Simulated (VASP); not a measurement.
Ta6Si, 7 atoms in the cell. The cell holds a slab with vacuum, 7 atoms: a = 4.694 Å, b = 4.694 Å, c = 19.988 Å, α = 90.00°, β = 90.00°, γ = 120.00°. 

```yaml
Program: VASP 6.6.1
Task: single point
Functional: PBE
Potentials_or_basis: VASP PAW PBE potentials, release 64 (Ta_pv, Si)
Cutoff: 520 eV
k_mesh: 6 × 6 × 1
Occupations: gaussian, width 0.1 eV
Spin: no spin polarisation
Dipole_correction: yes
Further_INCAR_settings: ALGO = Normal; EDIFF = 1e-06; NBANDS = 44
```

Potentials or basis: VASP PAW PBE potentials, release 64 (Ta_pv, Si).

Launch:

```console
$ cat potpaw_PBE.64/Ta_pv/POTCAR potpaw_PBE.64/Si/POTCAR > POTCAR
$ mpirun -np 1 vasp_std > vasp.out
```

Hardware: 1 thread of Intel(R) Xeon(R) Platinum 8259CL CPU @ 2.50GHz (Skylake/Cascade Lake), on a shared host.

**Question.** How long does it take, and how much memory?

**Answer.** Run time: 13 min on 1 thread of Intel(R) Xeon(R) Platinum 8259CL CPU @ 2.50GHz (Skylake/Cascade Lake), with other jobs on the host, peak memory 0.55 GiB. Counts: scf iterations 31, k points 13.
